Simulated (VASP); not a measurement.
The system is Fe3Pb.

```
Fe Pb
1.0
     0.00000    3.07237    3.07237
     3.07237    0.00000    3.07237
     3.07237    3.07237    0.00000
Fe Pb
3 1
Direct
  0.25000 0.25000 0.25000
  0.75000 0.75000 0.75000
  0.50000 0.50000 0.50000
  0.00000 0.00000 0.00000
```

Base run:

```yaml
Program: VASP 6.6.1
Functional: PBE
Potentials_or_basis: VASP PAW PBE potentials, release 64 (Fe, Pb_d)
Cutoff: 520 eV
k_mesh: 12 × 12 × 12
Occupations: gaussian, width 0.1 eV
Spin: no spin polarisation
```

Its results: pressure -10.6 GPa.

Problem. The run is repeated on the same cell with these changes: functional from PBE to r2SCAN. What comes out?

Solution. Pressure -15.6 GPa.

Caveats: the cell stands under tension; the run has no spin polarisation; the PAW data sets were made with another functional, which shifts forces and pressure a little (at least some runs).

Wall times with 4 atoms in the input: PBE single point, 61 s; r2SCAN single point, 2.8 min. They ran on one MPI rank of Intel Xeon 6975P-C (Granite Rapids). The times give a sense of scale, and aren't a controlled comparison. The hosts were shared, so the times are rough.
